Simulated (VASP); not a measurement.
# K2SnSe2O8 (R-3m) in VASP: single point with r2SCAN

Aim: the single point of K2SnSe2O8 with r2SCAN.

Program: VASP 6.6.1. These are calculated values, not measurements. Logs are shortened: lines on timing, memory, paths and dates and some standing lists are left out, and cuts for length are marked.

### Step 1. The cell of the first run

It takes space group R-3m (No. 166, trigonal). The conventional cell has a = 5.232 Å, b = 5.232 Å, c = 19.759 Å, α = 90.00°, β = 90.00°, γ = 120.00°. Within 3.3 Å of K (site symmetry 3m) lie 10 O at 2.40 to 2.71 Å and 3 Se at 3.27 Å and 3 K at 3.30 Å. Sn (site symmetry -3m) has 12 O at 2.45 to 3.03 Å and 6 Se at 3.33 Å within 3.4 Å. Within 2.2 Å of Se (site symmetry 3m) lie 4 O at 1.62 to 1.63 Å. O (site symmetry 3m) has 1 Se at 1.63 Å within 2.2 Å. O (site symmetry m) has 1 Se at 1.62 Å within 2.2 Å.

### Step 2. Single point, r2SCAN

The input, POSCAR:

```
K2SnSe2O8
1.0
    2.6159123059      4.5308930220     -0.0000009709
   -2.6159123059      4.5308930220     -0.0000009709
    0.0000000000     -3.0205939367      6.5861874644
K Sn Se O
2 1 2 8
Direct
    0.7999603138      0.7999603138      0.3998809413
    0.2000396862      0.2000396862      0.6001190587
    0.0000000000      0.0000000000      0.0000000000
    0.4037310042      0.4037310042      0.2111930125
    0.5962689958      0.5962689958      0.7888069875
    0.3214483396      0.3214483396      0.9643450187
    0.6785516604      0.6785516604      0.0356549813
    0.7683338405      0.2634118105      0.2951574614
    0.2634118105      0.7683338405      0.2951574614
    0.2634118105      0.2634118105      0.2951574614
    0.7365881895      0.7365881895      0.7048425386
    0.7365881895      0.2316661595      0.7048425386
    0.2316661595      0.7365881895      0.7048425386
```

The input, INCAR.step1:

```
  PREC = Accurate
  ENCUT = 520
  ISMEAR = -1
  SIGMA = 0.1
  LREAL = False
  LASPH = True
  NELM = 60
  NBANDS = 58
  GGA = PE
  ALGO = Normal
  EDIFF = 1E-4
  LWAVE = True
  LCHARG = False
```

The input, INCAR.step2:

```
  PREC = Accurate
  ENCUT = 520
  EDIFF = 1E-7
  ISMEAR = -1
  SIGMA = 0.1
  LREAL = False
  LASPH = True
  NELM = 60
  ALGO = Normal
  ISIF = 2
  LWAVE = False
  LCHARG = True
  METAGGA = R2SCAN
  LMIXTAU = True
  LELF = True
  LVHAR = True
  NBANDS = 58
  ISTART = 1
```

The input, KPOINTS:

```
regular mesh
0
Gamma
  5 5 5
```

Potentials or basis: VASP PAW PBE potentials, release 64 (K_sv, Sn_d, Se, O).

Launch:

```
$ cat potpaw_PBE.64/K_sv/POTCAR potpaw_PBE.64/Sn_d/POTCAR potpaw_PBE.64/Se/POTCAR potpaw_PBE.64/O/POTCAR > POTCAR
$ cp INCAR.step1 INCAR
$ mpirun -np 1 vasp_std > vasp.out
$ cp INCAR.step2 INCAR
$ mpirun -np 1 vasp_std > vasp.out
```

OUTCAR:

```text
PREC = Accurate
   ENCUT = 520
   EDIFF = 1E-7
   ISMEAR = -1
   LREAL = False
   LASPH = True
   NELM = 60
   ISIF = 2
   METAGGA = R2SCAN
   ISTART = 1

 ion  position               nearest neighbor table
   1  0.800  0.800  0.400-   7 2.40  12 2.50  13 2.50  11 2.50  10 2.71  10 2.71   9 2.71   8 2.71
                             9 2.71   8 2.71   4 3.27   4 3.27   4 3.27   2 3.30   2 3.30   2 3.30
   2  0.200  0.200  0.600-   6 2.40   8 2.50   9 2.50  10 2.50  11 2.71  11 2.71  12 2.71  13 2.71
                            12 2.71  13 2.71   5 3.27   5 3.27   5 3.27   1 3.30   1 3.30   1 3.30
   3  0.000  0.000  0.000-   8 2.45   9 2.45  12 2.45  13 2.45  10 2.45  11 2.45
   4  0.404  0.404  0.211-   8 1.62   9 1.62  10 1.62   6 1.63   1 3.27   1 3.27   1 3.27
   5  0.596  0.596  0.789-  12 1.62  13 1.62  11 1.62   7 1.63   2 3.27   2 3.27   2 3.27
   6  0.321  0.321  0.964-   4 1.63   2 2.40
   7  0.679  0.679  0.036-   5 1.63   1 2.40
   8  0.768  0.263  0.295-   4 1.62   3 2.45   2 2.50   1 2.71   1 2.71
   9  0.263  0.768  0.295-   4 1.62   3 2.45   2 2.50   1 2.71   1 2.71
  10  0.263  0.263  0.295-   4 1.62   3 2.45   2 2.50   1 2.71   1 2.71
  11  0.737  0.737  0.705-   5 1.62   3 2.45   1 2.50   2 2.71   2 2.71
  12  0.737  0.232  0.705-   5 1.62   3 2.45   1 2.50   2 2.71   2 2.71
  13  0.232  0.737  0.705-   5 1.62   3 2.45   1 2.50   2 2.71   2 2.71

  LATTYP: Found a trigonal (rhomboedric) cell.
 ALAT       =     7.2458162443
 COS(alpha) =     0.7393235935

  Lattice vectors:

 A1 = (  -2.6159123059,   1.5102990853,   6.5861864935)
 A2 = (   0.0000000000,  -3.0205939367,   6.5861874644)
 A3 = (   2.6159123059,   1.5102990853,   6.5861864935)

Analysis of symmetry for initial positions (statically):
=====================================================================
 Subroutine PRICEL returns:
 Original cell was already a primitive cell.

 Routine SETGRP: Setting up the symmetry group for a
 trigonal (rhombohedral) supercell.

 Subroutine GETGRP returns: Found 12 space group operations
 (whereof 12 operations were pure point group operations)
 out of a pool of 12 trial point group operations.

The static configuration has the point symmetry D_3d.

Analysis of symmetry for dynamics (positions and initial velocities):
=====================================================================
 Subroutine PRICEL returns:
 Original cell was already a primitive cell.

 Routine SETGRP: Setting up the symmetry group for a
 trigonal (rhombohedral) supercell.

 Subroutine GETGRP returns: Found 12 space group operations
 (whereof 12 operations were pure point group operations)
[... 132 lines left out ...]
   EFERMI =   0.00;   METHOD = LEGACY
   ISMEAR =    -1;   SIGMA  =   0.10  broadening in eV -4-tet -1-fermi 0-gaus
   EFERMI_NEDOS =   21; number of points for ismear=-14 and -15
   IALGO  =     38    algorithm
   IMIX   =      4    mixing-type and parameters
     AMIX     =   0.40;   BMIX     =  1.00
     AMIX_MAG =   1.60;   BMIX_MAG =  1.00
  volume/ion in A,a.u.               =      12.01        81.04
  Fermi-wavevector in a.u.,A,eV,Ry     =   1.372504  2.593657 25.630226  1.883768
  Thomas-Fermi vector in A             =   2.498106
   LORBIT       =      0    0 simple, 1 ext, 2 COOP (PROOUT), +10 PAW based schemes
   METAGGA = R2SCAN    functional components
   LHFCALC =     F    Hartree Fock is set to
   AEXX    =    0.0000 exact exchange contribution
   IVDW    =     0    specifies the selected vdW correction
   LEPSILON=     F    determine dielectric tensor
   LRPA    =     F    only Hartree local field effects (RPA)
 non-spin polarized calculation
  energy-cutoff  :      520.00
  volume of cell :      156.12
 maximum number of plane-waves:      4225
   NGX = 19   NGY = 19   NGZ = 27

 number of electron      91.9999989 magnetization

 Free energy of the ion-electron system (eV)
  ---------------------------------------------------
  ext. energy  EPLUGINS =         0.00000000
  ---------------------------------------------------
  free energy    TOTEN  =      -127.59907574 eV

  energy without entropy =     -127.59907572  energy(sigma->0) =     -127.59907573

 E-fermi :   6.0109     XC(G=0): -11.4586

 val. band max:        4.1559388292   @ k =  -0.4000   0.4000   0.0000
 cond. band min:       7.7660106532   @ k =  -0.0000  -0.0000   0.4000
 fundamental gap:      3.6100718240
 Fermi energy:         6.0108792579

 k-point     1 :       0.0000    0.0000    0.0000
  band No.  band energies     occupation
      1     -25.0088      2.00000
      2     -24.8155      2.00000
      3     -20.3070      2.00000
      4     -20.0767      2.00000
      5     -17.1177      2.00000
      6     -17.1177      2.00000
[... 1148 lines left out ...]
     57      12.9481      0.00000
     58      14.2971      0.00000

------------------------ aborting loop because EDIFF is reached ----------------------------------------

  FORCE on cell =-STRESS in cart. coord.  units (eV):
  Direction    XX          YY          ZZ          XY          YZ          ZX
  --------------------------------------------------------------------------------------
  -------------------------------------------------------------------------------------
  Total       21.1342584     21.1342584     21.2563154      0.0000000      0.0000000     -0.0000000
  in kB      216.8835264    216.8835264    218.1360966      0.0000000      0.0000003     -0.0000000
  external PRESSURE =     217.3010498 kB  Pullay stress =       0.0000000 kB

 VOLUME and BASIS-vectors are now :
 -----------------------------------------------------------------------------
  energy-cutoff  :      520.00
  volume of cell :      156.12
      direct lattice vectors                 reciprocal lattice vectors
     2.615912306  4.530893022 -0.000000971     0.191137906  0.110353532  0.050610951
    -2.615912306  4.530893022 -0.000000971    -0.191137906  0.110353532  0.050610951
     0.000000000 -3.020593937  6.586187464     0.000000000  0.000000033  0.151832924

 POSITION                                       TOTAL-FORCE (eV/Angst)
 -----------------------------------------------------------------------------------
      0.00000      6.04119      2.63369         0.000000      0.000000      0.017777
      0.00000      0.00000      3.95250         0.000000     -0.000000     -0.017777
      0.00000      0.00000      0.00000         0.000000      0.000000     -0.000000
      0.00000      3.02060      1.39096         0.000000      0.000000      0.012140
      0.00000      3.02060      5.19523         0.000000     -0.000000     -0.012140
      0.00000      0.00000      6.35136         0.000000     -0.000000     -0.351027
      0.00000      6.04119      0.23483         0.000000      0.000000      0.351027
      1.32083      3.78318      1.94396         0.279263      0.161233      0.112752
     -1.32083      3.78318      1.94396        -0.279263      0.161233      0.112752
      0.00000      1.49543      1.94396         0.000000     -0.322466      0.112753
      0.00000      4.54576      4.64222         0.000000      0.322466     -0.112753
      1.32083      2.25801      4.64222         0.279263     -0.161233     -0.112752
     -1.32083      2.25801      4.64222        -0.279263     -0.161233     -0.112752
 -----------------------------------------------------------------------------------
    total drift:                                0.000000     -0.000000      0.000000

  FREE ENERGIE OF THE ION-ELECTRON SYSTEM (eV)
  ---------------------------------------------------
  free  energy   TOTEN  =      -127.5990757401 eV

  energy  without entropy=     -127.5990757248  energy(sigma->0) =     -127.59907573
```

Wall time 16 min (1 thread of Intel Xeon (Emerald Rapids), shared host); peak memory 0.41 GiB.

What came out:

```
Free energy            : -127.5991 eV
Pressure               : 21.7 GPa
Largest force          : 0.351 eV/Å
Band gap on the k mesh : 3.61 eV (least direct gap 4.01 eV)
```

Forces on the atoms (eV/Å):
```
K    0.000  0.000  0.018
K    0.000  0.000 -0.018
Sn   0.000  0.000  0.000
Se   0.000  0.000  0.012
Se   0.000  0.000 -0.012
O    0.000  0.000 -0.351
O    0.000  0.000  0.351
O    0.279  0.161  0.113
O   -0.279  0.161  0.113
O    0.000 -0.322  0.113
O    0.000  0.322 -0.113
O    0.279 -0.161 -0.113
O   -0.279 -0.161 -0.113
```

Caveat: the cell stands under pressure; the PAW data sets were made with another functional, which shifts forces and pressure a little; spin-orbit coupling is left out, which moves the levels of the heavy elements. A k mesh can miss the band edges.
